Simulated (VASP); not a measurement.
# SiPb2 (Fm-3m) in VASP: vibrations by perturbation theory with PBE

Aim: the vibrations by perturbation theory of SiPb2 with PBE.

All numbers are computed with VASP 6.6.1; they aren't measurements. Logs are shortened: lines on timing, memory, paths and dates and some standing lists are left out, and cuts for length are marked.

### 1 The cell of the first run

Symmetry: Fm-3m, No. 225, cubic system. The conventional cell has a = 7.319 Å, b = 7.319 Å, c = 7.319 Å, α = 90.00°, β = 90.00°, γ = 90.00°. Within 4.2 Å of Si (site symmetry m-3m) lie 8 Pb at 3.17 Å. Within 4.2 Å of Pb (site symmetry -43m) lie 4 Si at 3.17 Å and 6 Pb at 3.66 Å.

### 2 Vibrations by perturbation theory, PBE

The input, INCAR:

```
SYSTEM = SiPb2
PREC     = Accurate       ! precision mode
ENCUT    = 520            ! plane-wave cutoff, eV
EDIFF    = 1E-8           ! SCF threshold, eV
ISMEAR   = -1             ! smearing method
SIGMA    = 0.15           ! smearing width, eV
LREAL    = .False.        ! projectors in reciprocal space
LASPH    = .True.         ! aspherical terms in the spheres
NELM     = 100            ! most SCF steps
ALGO     = Normal         ! electronic algorithm
ISIF     = 2              ! what is computed and relaxed
LWAVE    = .False.        ! write WAVECAR
LCHARG   = .True.         ! write CHGCAR
GGA      = PE             ! functional
IBRION   = 8              ! ionic algorithm
NSW      = 1              ! ionic steps
```

The input, KPOINTS:

```
Automatic mesh
0
Gamma
  10 10 10
  0 0 0
```

The input, POSCAR:

```
SiPb2
1.0
    0.0000000000      3.6595000000      3.6595000000
    3.6595000000      0.0000000000      3.6595000000
    3.6595000000      3.6595000000      0.0000000000
Si Pb
1 2
Direct
    0.0000000000      0.0000000000      0.0000000000
    0.2500000000      0.2500000000      0.2500000000
    0.7500000000      0.7500000000      0.7500000000
```

Potentials or basis: VASP PAW PBE potentials, release 64 (Si, Pb_d).

On the command line:

```bash
cat potpaw_PBE.64/Si/POTCAR potpaw_PBE.64/Pb_d/POTCAR > POTCAR
mpirun -np 1 vasp_std > vasp.out
```

OUTCAR:

```text
SYSTEM = SiPb2
   PREC = Accurate
   ENCUT = 520
   EDIFF = 1E-8
   ISMEAR = -1
   LREAL = .False.
   LASPH = .True.
   NELM = 100
   ISIF = 2
   GGA = PE
   IBRION = 8
   NSW = 1

 ion  position               nearest neighbor table
   1  0.000  0.000  0.000-   2 3.17   3 3.17   3 3.17   3 3.17   3 3.17   2 3.17   2 3.17   2 3.17

   2  0.250  0.250  0.250-   1 3.17   1 3.17   1 3.17   1 3.17   3 3.66   3 3.66   3 3.66   3 3.66
                             3 3.66   3 3.66
   3  0.750  0.750  0.750-   1 3.17   1 3.17   1 3.17   1 3.17   2 3.66   2 3.66   2 3.66   2 3.66
                             2 3.66   2 3.66

  LATTYP: Found a face centered cubic cell.
 ALAT       =     7.3190000000

  Lattice vectors:

 A1 = (   0.0000000000,   3.6595000000,   3.6595000000)
 A2 = (   3.6595000000,   0.0000000000,   3.6595000000)
 A3 = (   3.6595000000,   3.6595000000,   0.0000000000)

Analysis of symmetry for initial positions (statically):
=====================================================================
 Subroutine PRICEL returns:
 Original cell was already a primitive cell.

 Routine SETGRP: Setting up the symmetry group for a
 face centered cubic supercell.

 Subroutine GETGRP returns: Found 48 space group operations
 (whereof 48 operations were pure point group operations)
 out of a pool of 48 trial point group operations.

The static configuration has the point symmetry O_h .

Analysis of symmetry for dynamics (positions and initial velocities):
=====================================================================
 Subroutine PRICEL returns:
 Original cell was already a primitive cell.

 Routine SETGRP: Setting up the symmetry group for a
 face centered cubic supercell.

 Subroutine GETGRP returns: Found 48 space group operations
 (whereof 48 operations were pure point group operations)
 out of a pool of 48 trial point group operations.

[... 731 lines left out ...]
 POSITION                                       TOTAL-FORCE (eV/Angst)
 -----------------------------------------------------------------------------------
      0.00000      0.00000      0.00000         0.000000      0.000000      0.000000
      1.82975      1.82975      1.82975        -0.000000     -0.000000     -0.000000
      5.48925      5.48925      5.48925         0.000000      0.000000      0.000000
 -----------------------------------------------------------------------------------
    total drift:                                0.000000     -0.000000      0.000000

  FREE ENERGIE OF THE ION-ELECTRON SYSTEM (eV)
  ---------------------------------------------------
  free  energy   TOTEN  =       -11.5638115326 eV

  energy  without entropy=      -11.4670260893  energy(sigma->0) =      -11.51541881

[... ionic steps 2 to 3 ...]

--------------------------------------- Ionic step        4  -------------------------------------------

------------------------ aborting loop because EDIFF is reached ----------------------------------------

[... ionic steps 5 to 6 ...]

--------------------------------------- Ionic step        7  -------------------------------------------

 Free energy of the ion-electron system (eV)
  ---------------------------------------------------
  ---------------------------------------------------
  free energy    TOTEN  =        -0.33880923 eV

  energy without entropy =       -0.33880924

------------------------ aborting loop because EDIFF is reached ----------------------------------------

 INTERNAL STRAIN TENSOR  FOR ION    2  DIRECTION 1   (eV/Angst):
 -----------------------------------------------------------------------------
    -0.00258  0.00000  0.00000
     0.00000  0.00145 -1.04356
     0.00000 -1.04356  0.00145

 INTERNAL STRAIN TENSOR FOR ION    3 for displacements in x,y,z  (eV/Angst):
          X           Y           Z          XY          YZ          ZX
  --------------------------------------------------------------------------------
  x     0.00000     0.00000     0.00000     0.00000     1.04356     0.00000
  y    -0.00000     0.00000    -0.00000     0.00000     0.00000     1.04356
  z     0.00000     0.00000     0.00000     1.04356     0.00000     0.00000

 SECOND DERIVATIVES (NOT SYMMETRIZED)
 ------------------------------------
               1X          1Y          1Z          2X          2Y          2Z          3X          3Y          3Z
  1X    -1.509130    0.000000    0.000000    0.754565    0.000000    0.000000    0.754565    0.000000    0.000000
  1Y     0.000000   -1.509130    0.000000    0.000000    0.754565    0.000000    0.000000    0.754565    0.000000
  1Z     0.000000    0.000000   -1.509130    0.000000    0.000000    0.754565    0.000000    0.000000    0.754565
  2X     0.742009    0.000000    0.000000   -1.752746    0.000000    0.000000    1.010737    0.000000    0.000000
  2Y     0.000000    0.742009    0.000000    0.000000   -1.752746    0.000000    0.000000    1.010737    0.000000
  2Z     0.000000    0.000000    0.742009    0.000000    0.000000   -1.752746    0.000000    0.000000    1.010737
  3X     0.742009    0.000000    0.000000    1.010737    0.000000    0.000000   -1.752746    0.000000    0.000000
  3Y     0.000000    0.742009    0.000000    0.000000    1.010737    0.000000    0.000000   -1.752746    0.000000
  3Z     0.000000    0.000000    0.742009    0.000000    0.000000    1.010737    0.000000    0.000000   -1.752746

 Eigenvectors and eigenvalues of the dynamical matrix
 ----------------------------------------------------

   1 f  =    3.742723 THz    23.516221 2PiTHz  124.843794 cm-1    15.478651 meV
             X         Y         Z           dx          dy          dz
      0.000000  0.000000  0.000000     0.000000   -0.000000    0.968254
      1.829750  1.829750  1.829750    -0.000000    0.000000   -0.176755
      5.489250  5.489250  5.489250     0.000000   -0.000000   -0.176755
[... 43 lines left out ...]
   9 f/i=    0.007600 THz     0.047753 2PiTHz    0.253513 cm-1     0.031432 meV
             X         Y         Z           dx          dy          dz
      0.000000  0.000000  0.000000    -0.228981   -0.074617   -0.066966
      1.829750  1.829750  1.829750    -0.627173   -0.204374   -0.183419
      5.489250  5.489250  5.489250    -0.627173   -0.204374   -0.183419

--------------------------------------------------------------------------------------------------------

 ELASTIC MODULI CONTR FROM IONIC RELAXATION (kBar)
 Direction    XX          YY          ZZ          XY          YZ          ZX
 --------------------------------------------------------------------------------
 XX          -0.0000     -0.0000     -0.0000     -0.0000     -0.0000      0.0000
 YY          -0.0000     -0.0000     -0.0000     -0.0000     -0.0000      0.0000
 ZZ          -0.0000     -0.0000     -0.0000     -0.0000     -0.0000      0.0000
 XY          -0.0000     -0.0000     -0.0000    -12.8832      0.0000      0.0000
 YZ          -0.0000     -0.0000     -0.0000      0.0000    -12.8832      0.0000
 ZX           0.0000      0.0000      0.0000      0.0000      0.0000    -12.8832
 --------------------------------------------------------------------------------
```

It took 12 min on 1 thread of Intel Xeon 8481C, shared host; peak memory 0.81 GiB.

What came out:

```
Highest phonon frequency at Γ : 125 cm⁻¹
```

Phonon frequencies in cm⁻¹ (negative: imaginary):
```csv
q point,frequencies
"(0.000, 0.000, 0.000)",0 0 0 60 60 60 125 125 125
```

Caveat: the cell stands under pressure or tension, which shifts response properties; spin-orbit coupling is left out, which moves the levels of the heavy elements.
